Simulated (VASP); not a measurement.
Crystal: Cu.

```
CELL_PARAMETERS angstrom
0.00000 2.48500 2.48500
2.48500 0.00000 2.48500
2.48500 2.48500 0.00000
ATOMIC_POSITIONS crystal
Cu 0.00000 0.00000 0.00000
Cu 0.25000 0.25000 0.25000
```

This isn't the form of Cu at room conditions, which is fcc.

- Program: VASP 6.6.1
- Task: relaxation of cell and atoms
- Functional: LDA
- Potentials or basis: VASP PAW LDA potentials, release 64 (Cu)
- Cutoff: 600 eV
- k mesh: 9 × 9 × 9
- Occupations: gaussian, width 0.1 eV
- Spin: no spin polarisation

At the start: pressure 11.2 GPa; volume 15.35 Å³/atom.

Task: How do energy, volume and symmetry change on relaxing?

Result: Over 3 steps the energy falls by 57.1 meV/atom and the volume is 17.15 Å³/atom (+11.8 %); space group Fd-3m (No. 227, to 0.1 Å) before and after.

The path:
```tsv
step	energy change (eV)	largest force (eV/Å)	pressure (GPa)	volume (Å³)
1	0.0000	0.0000	11.23	30.69
2	-0.1018	0.0000	-2.78	35.72
3	-0.1143	0.0000	0.06	34.30
```

Final structure:
```
Cu
1.0
     0.00000    2.57892    2.57892
     2.57892    0.00000    2.57892
     2.57892    2.57892    0.00000
Cu
2
Direct
  0.00000 0.00000 0.00000
  0.25000 0.25000 0.25000
```

Run time: the LDA cell relaxation behind this (2 atoms in its input) needed 42 s (wall time) on one MPI rank of Intel Xeon (Emerald Rapids). Launch command: `mpirun -np 1 vasp_std > vasp.out`. The host was shared with other jobs, which can slow a run.
